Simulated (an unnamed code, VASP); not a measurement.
## One calculation of Pb, two programs

The input POSCAR:

```
Pb
1.0
    0.0000000000      2.4415696833      2.4415696833
    2.4415696833      0.0000000000      2.4415696833
    2.4415696833      2.4415696833      0.0000000000
Pb
1
Direct
    0.0000000000      0.0000000000      0.0000000000
```

Contents of INCAR.step1:

```
PREC = Accurate
ENCUT = 520
EDIFF = 1E-5
ISMEAR = -1
SIGMA = 0.05
LREAL = False
LASPH = True
NELM = 100
ALGO = Normal
ISIF = 2
LWAVE = True
LCHARG = False
GGA = PE
NBANDS = 13
```

Contents of INCAR.step2:

```
PREC = Accurate
ENCUT = 520
EDIFF = 1E-6
ISMEAR = -1
SIGMA = 0.05
LREAL = False
LASPH = True
NELM = 100
ALGO = Normal
ISIF = 2
LWAVE = False
LCHARG = False
GGA = PE
LHFCALC = True
HFSCREEN = 0.2079
PRECFOCK = Normal
ISTART = 1
NBANDS = 13
```

The input KPOINTS:

```
Automatic mesh
0
Gamma
  5 5 5
```

input.yaml

```yaml
crystal:
  lattice:
    - [0.0, 2.4415696833, 2.4415696833]
    - [2.4415696833, 0.0, 2.4415696833]
    - [2.4415696833, 2.4415696833, 0.0]
  atoms:
    - { symbol: Pb, position: [0.0, 0.0, 0.0] }
hamiltonian:
  xc: hse06
  pseudopotentials: { kind: paw }
kpoints:
  mp_grid: { grid: [5, 5, 5] }
scf:
  occupations: { method: fermi_dirac, width: 0.05 }
output:
  forces: true
  stress: true
  eigenvalues: true
  write_density: true
  write_potential: true
  elf: true
  volumetric_format: npy
```

Alike in both runs: task single point; functional HSE06; k mesh 5 × 5 × 5; occupations fermi-dirac, width 0.05 eV; no spin polarisation.

```csv
,VASP,unnamed code
version,VASP 6.6.1,unnamed code
potentials or method,"VASP PAW PBE potentials, release 64 (Pb_d)",unnamed-code PAW
plane-wave cutoff (eV),520,420
valence electrons in the cell,14,14
```

|  | VASP | unnamed code | unnamed code less VASP |
| --- | --- | --- | --- |
| gap on the k mesh at the Fermi level (eV) | none | none | - |
| pressure (GPa) | 2.7 | 2.7 | +0.05 |

A gap of «none» marks a metal or a gap that the smearing closes. The functional is the same, so the differences come from potentials, cutoffs and numerics.

The k mesh is coarse, so the values compare programs but aren't converged. Spin-orbit coupling is off throughout.

How long it took:

- unnamed code: 5.3 s of wall time on 2 threads of an AMD EPYC 9R14 (Zen 4), started by `dft run input.yaml --threads 2 --pin off --max-ram 5632MiB --backend cpu --events-out ev --progress --plain --runs-dir out`.

Each run was timed once on a host shared with other jobs, which can slow it. A time includes anything else that the run computed. The unnamed code was a development build.
